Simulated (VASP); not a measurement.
Wanted: the native input for a VASP 6.6.1 run.

| Item | Value |
| --- | --- |
| Task | single point |
| Functional | PBE |
| Potentials or basis | VASP PAW PBE potentials, release 64 (Al, Cu) |
| Cutoff | 520 eV |
| k mesh | 6 × 6 × 6 |
| Occupations | gaussian, width 0.1 eV |
| Spin | no spin polarisation |
| Dipole correction | no |
| Further INCAR settings | ALGO = Normal; EDIFF = 1e-06; NBANDS = 28 |

The structure of Al2Cu3 lies in POSCAR:

```
Al2Cu3
1.0
    2.0839598000      1.2031748000      4.3319789000
   -2.0839598000      1.2031748000      4.3319789000
    0.0000000000     -2.4063495000      4.3319789000
Al Cu
2 3
Direct
    0.8969960000      0.8969960000      0.8969960000
    0.1030040000      0.1030040000      0.1030040000
    0.3014440000      0.3014440000      0.3014440000
    0.6985560000      0.6985560000      0.6985560000
    0.5000000000      0.5000000000      0.5000000000
```

The input as run:

INCAR

```
SYSTEM = Al2Cu3
ALGO = Normal ; EDIFF = 1E-6
ENCUT = 520 ; GGA = PE
ISIF = 2 ; ISMEAR = 0
LASPH = .TRUE. ; LCHARG = .TRUE.
LELF = .TRUE. ; LREAL = .FALSE.
LVHAR = .TRUE. ; LWAVE = .FALSE.
NBANDS = 28 ; NELM = 100
PREC = Accurate ; SIGMA = 0.1
```

KPOINTS

```
k-points
0
G
  6 6 6
  0 0 0
```

Potentials or basis: VASP PAW PBE potentials, release 64 (Al, Cu).

Launch:

```console
$ cat potpaw_PBE.64/Al/POTCAR potpaw_PBE.64/Cu/POTCAR > POTCAR
$ mpirun -np 1 vasp_std > vasp.out
```

It gave:

* Pressure: 0.4 GPa
* Largest force: 0.010 eV/Å
* Band gap on the k mesh: zero (an odd number of electrons rules out a gap without spin polarisation)

It took 2.1 min on 1 thread of Intel(R) Xeon(R) Platinum 8488C (Sapphire Rapids) (shared host), peak memory 0.25 GiB.
